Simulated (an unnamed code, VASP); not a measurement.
# Two plane-wave programs on Pd2PtS3

```
Pd Pt S
1.0
    -2.39952    2.39952    4.62278
     2.39952   -2.39952    4.62278
     2.39952    2.39952   -4.62278
Pd Pt S
2 1 3
Direct
  0.75000 0.25000 0.50000
  0.25000 0.75000 0.50000
  0.50000 0.50000 0.00000
  0.50000 0.00000 0.50000
  0.00000 0.50000 0.50000
  0.00000 0.00000 0.00000
```

Alike in both runs: functional PBE; k mesh 4 × 4 × 4; occupations gaussian, width 0.1 eV; no spin polarisation.

The unnamed code relaxed the structure, and its values are those at the end. VASP's run is a single point on that final structure, the one shown.

```csv
,VASP,unnamed code
version,VASP 6.6.1,unnamed code
potentials or method,"VASP PAW PBE potentials, release 64 (Pd, Pt, S)","scalar-relativistic, plane waves, PAW"
plane-wave cutoff (eV),520,420
valence electrons in the cell,48,72
```

```csv
,VASP,unnamed code,unnamed code less VASP
gap on the k mesh at the Fermi level (eV),none,none,-
pressure (GPa),-0.1,0.0,+0.10
```

A gap of «none» marks a metal or a gap that the smearing closes. The functional is the same, so the differences come from potentials, cutoffs and numerics. VASP's potentials hold 48 valence electrons a cell and the unnamed code's 72, so a difference there can come from the potentials and not from the codes.

The k mesh is coarse, so the values compare programs but aren't converged. Spin-orbit coupling is off throughout.

Run times:

- unnamed code: 47 s of wall time on 1 thread of an Arm Neoverse V2, started by `dft run input.yaml --threads 1 --pin off --max-ram 2560MiB --backend cpu --events-out ev --progress --plain --runs-dir out`.

Each run was timed once on a shared host, so it is rough. The unnamed code's time covers its whole relaxation, of 10 steps. The unnamed code was a development build.
